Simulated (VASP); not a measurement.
TaBPS2 (an interface model), 5 atoms in the cell. The cell holds layers of an interface, 5 atoms: a = 3.261 Å, b = 3.261 Å, c = 21.320 Å, α = 90.00°, β = 90.00°, γ = 120.00°. 

* Program: VASP 6.6.1
* Task: single point
* Functional: PBE
* Dispersion: D4
* Potentials or basis: VASP PAW PBE potentials, release 64 (S, Ta_pv, B, P)
* Cutoff: 420 eV
* k mesh: 12 × 12 × 1
* Occupations: gaussian, width 0.04 eV
* Spin: no spin polarisation
* Dipole correction: yes
* Further INCAR settings: ALGO = Normal; EDIFF = 1e-06; NBANDS = 24; NELMDL = -8

Potentials or basis: VASP PAW PBE potentials, release 64 (S, Ta_pv, B, P).

Command:

```sh
$ cat potpaw_PBE.64/S/POTCAR potpaw_PBE.64/Ta_pv/POTCAR potpaw_PBE.64/B/POTCAR potpaw_PBE.64/P/POTCAR > POTCAR
$ mpirun -np 1 vasp_std > vasp.out
```

Hardware: 1 thread of Intel Xeon 8259CL, on a shared host.

Task: How long does it take, and how much memory?

Result: It took 4.2 min on 1 thread of Intel Xeon 8259CL, with other jobs on the host, peak memory 0.32 GiB. Counts: scf iterations 32, k points 19.
